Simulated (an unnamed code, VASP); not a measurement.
Given: the input of a run of the unnamed code on AgI.

input.yaml

```yaml
crystal:
  lattice:
    - [4.496300239, 0.0, 0.0]
    - [-2.2481501195, 3.89391023, 0.0]
    - [0.0, 0.0, 7.3664875375]
  atoms:
    - { symbol: I, position: [0.3333333333, 0.6666666667, 0.5] }
    - { symbol: I, position: [0.6666666667, 0.3333333333, 0.0] }
    - { symbol: Ag, position: [0.3333333333, 0.6666666667, 0.13] }
    - { symbol: Ag, position: [0.6666666667, 0.3333333333, 0.63] }
hamiltonian:
  xc: r2scan
  pseudopotentials: { kind: paw }
kpoints:
  mp_grid: { grid: [7, 7, 4] }
scf:
  occupations: { method: fermi_dirac, width: 0.05 }
output:
  forces: true
  stress: true
  eigenvalues: true
```

Potentials or basis: unnamed-code PAW.

Command:

```bash
$ dft run input.yaml --threads 2 --pin off --max-ram 5632MiB --backend cpu --events-out ev --progress --plain --runs-dir out
```

Task: Translate it to VASP 6.6.1. Potentials there: VASP PAW PBE potentials, release 64 (I, Ag).

Result: As run (the cutoff follows the program's own potentials):

Contents of POSCAR:

```
AgI
1.0
    4.4963002390      0.0000000000      0.0000000000
   -2.2481501195      3.8939102300      0.0000000000
    0.0000000000      0.0000000000      7.3664875375
I Ag
2 2
Direct
    0.3333333333      0.6666666667      0.5000000000
    0.6666666667      0.3333333333      0.0000000000
    0.3333333333      0.6666666667      0.1300000000
    0.6666666667      0.3333333333      0.6300000000
```

File INCAR.step1:

```
PREC = Accurate
ENCUT = 550
ISMEAR = -1
SIGMA = 0.05
LREAL = False
LASPH = True
NELM = 120
NBANDS = 26
GGA = PE
ALGO = Normal
EDIFF = 1E-5
LWAVE = True
LCHARG = False
GGA_COMPAT = False
```

File INCAR.step2:

```
PREC = Accurate
ENCUT = 550
EDIFF = 1E-6
ISMEAR = -1
SIGMA = 0.05
LREAL = False
LASPH = True
NELM = 120
ALGO = Normal
ISIF = 2
LWAVE = False
LCHARG = False
METAGGA = R2SCAN
LMIXTAU = True
NBANDS = 26
ISTART = 1
GGA_COMPAT = False
```

KPOINTS

```
Automatic mesh
0
Gamma
  7 7 4
```

Potentials or basis: VASP PAW PBE potentials, release 64 (I, Ag).

The run is started by

```sh
$ cat potpaw_PBE.64/I/POTCAR potpaw_PBE.64/Ag/POTCAR > POTCAR
$ cp INCAR.step1 INCAR
$ mpirun -np 1 vasp_std > vasp.out
$ cp INCAR.step2 INCAR
$ mpirun -np 1 vasp_std > vasp.out
```

Both were run:

|  | VASP | unnamed code | unnamed code less VASP |
| --- | --- | --- | --- |
| gap on the k mesh at the Fermi level (eV) | 1.85 | 1.88 | +0.030 |
| least direct gap on the mesh (eV) | 1.85 | 1.88 | +0.030 |
| pressure (GPa) | 3.6 | 3.7 | +0.14 |
| traceless stress, the component that is largest in VASP (GPa) | 0.62 | 0.63 | +0.012 |
| rms of the force components (eV/Å) | 0.058 | 0.059 | +0.0012 |

VASP's potentials were made for PBE, not for r2SCAN. Atom by atom the forces differ by 0.001 eV/Å (rms over components). VASP's potentials hold 36 valence electrons a cell and the unnamed code's 72, so a difference there can come from the potentials and not from the codes.

Neither program's run includes spin-orbit coupling. Noted on the unnamed code's run: odd divisions of the mesh miss points on the zone boundary, where band edges often lie, so the gap on the mesh can be too wide.

How long it took:

|  | unnamed code | VASP |
| --- | --- | --- |
| wall time | 11 s | not given |
| run on | 2 threads | 1 core |
| processor | Intel Xeon at 2.7 GHz | Intel Xeon Platinum 8375C (Ice Lake) |
| launch command | `dft run input.yaml --threads 2 --pin off --max-ram 5632MiB --backend cpu --events-out ev --progress --plain --runs-dir out` | `mpirun -np 1 vasp_std > vasp.out` |

Each run was timed once on a shared host, so it is rough. A time includes anything else that the run computed. The unnamed code was a development build. These times show the scale of the cost.
